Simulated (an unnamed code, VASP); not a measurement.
**Two plane-wave programs on Cu**

Contents of INCAR:

```
PREC = Accurate ; ENCUT = 820
EDIFF = 1E-6 ; ISMEAR = 0
SIGMA = 0.1 ; LREAL = False
LASPH = True ; NELM = 120
ALGO = Normal ; ISIF = 2
LWAVE = False ; LCHARG = False
GGA = PE ; NBANDS = 26
GGA_COMPAT = False
```

KPOINTS

```
Automatic mesh
0
Gamma
  14 14 16
```

Contents of POSCAR:

```
Cu
1.0
    2.9215512251      0.0000000000      0.0000000000
    0.0000000000      2.9215512251      0.0000000000
    0.0000000000      0.0000000000      2.7315196881
Cu
2
Direct
    0.0000000000      0.0000000000      0.0000000000
    0.5000000000      0.5000000000      0.5000000000
```

Input for the unnamed code:

```yaml
crystal:
  lattice:
    - [2.9215512251, 0.0, 0.0]
    - [0.0, 2.9215512251, 0.0]
    - [0.0, 0.0, 2.7315196881]
  atoms:
    - { symbol: Cu, position: [0.0, 0.0, 0.0] }
    - { symbol: Cu, position: [0.5, 0.5, 0.5] }
basis:
  ecutwfc: 420
kpoints:
  mp_grid: { grid: [14, 14, 16] }
hamiltonian:
  xc: pbe
scf:
  occupations: { method: gaussian, width: 0.1 }
output:
  forces: true
  stress: true
  eigenvalues: true
```

Change from the starting cell: equal strain along all axes, cell held, atoms relaxed: -1.0 %.

Alike in both runs: task single point; functional PBE; k mesh 14 × 14 × 16; occupations gaussian, width 0.1 eV; no spin polarisation.

|  | VASP | unnamed code |
| --- | --- | --- |
| version | VASP 6.6.1 | unnamed code |
| potentials or method | VASP PAW PBE potentials, release 64 (Cu_sv_GW) | scalar-relativistic, plane waves, PAW |
| plane-wave cutoff (eV) | 820 | 420 |
| valence electrons in the cell | 38 | 38 |

```csv
,VASP,unnamed code,unnamed code less VASP
gap on the k mesh at the Fermi level (eV),none,none,-
pressure (GPa),2.7,4.4,+1.74
"traceless stress, the component that is largest in VASP (GPa)",0.20,0.19,-0.016
```

A gap of «none» marks a metal or a gap that the smearing closes. With one functional, cell and mesh, what is left measures potentials, basis and numerics.
